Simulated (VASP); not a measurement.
A run of VASP 6.6.1 is set up as follows.

Contents of INCAR:

```
PREC     = Accurate       # precision mode
ENCUT    = 520            # plane-wave cutoff, eV
EDIFF    = 1E-6           # SCF threshold, eV
ISMEAR   = 0              # smearing method
SIGMA    = 0.15           # smearing width, eV
LREAL    = F              # projectors in reciprocal space
LASPH    = T              # aspherical terms in the spheres
NELM     = 80             # most SCF steps
ALGO     = Normal         # electronic algorithm
ISIF     = 2              # what is computed and relaxed
LWAVE    = F              # write WAVECAR
LCHARG   = F              # write CHGCAR
GGA      = CA             # functional
NBANDS   = 16             # bands
```

The input KPOINTS:

```
Automatic mesh
0
Gamma
  18 18 2
```

File POSCAR:

```
C
1.0
    2.4446025229      0.0000000000      0.0000000000
   -1.2223012614      2.1170878870      0.0000000000
    0.0000000000      0.0000000000     24.1078379870
C
4
Direct
   -0.0047234695     -0.0094469389      0.5687751440
    0.0047234695      0.0094469389      0.4312248560
    0.3286100723      0.6572201446      0.4312002200
    0.6713899277      0.3427798554      0.5687997800
```

Potentials or basis: VASP PAW LDA potentials, release 64 (C).

The run is started by

```bash
$ cat potpaw_LDA.64/C/POTCAR > POTCAR
$ mpirun -np 1 vasp_std > vasp.out
```

Estimate the largest force.

2.354 eV/Å.

Forces in eV/Å, atoms in the order of the input:
```
C    0.000  2.354  0.002
C    0.000 -2.354 -0.002
C    0.000  2.353  0.000
C    0.000 -2.353  0.000
```

Caveat: the cell differs from its parent crystal (atoms displaced along a vibrational mode); there is no dipole correction, which matters where the two faces differ.

The LDA single point behind this (4 atoms in its input) needed 5.8 min of wall time on one MPI rank of Intel Xeon 6975P-C (Granite Rapids). The host was shared with other jobs.
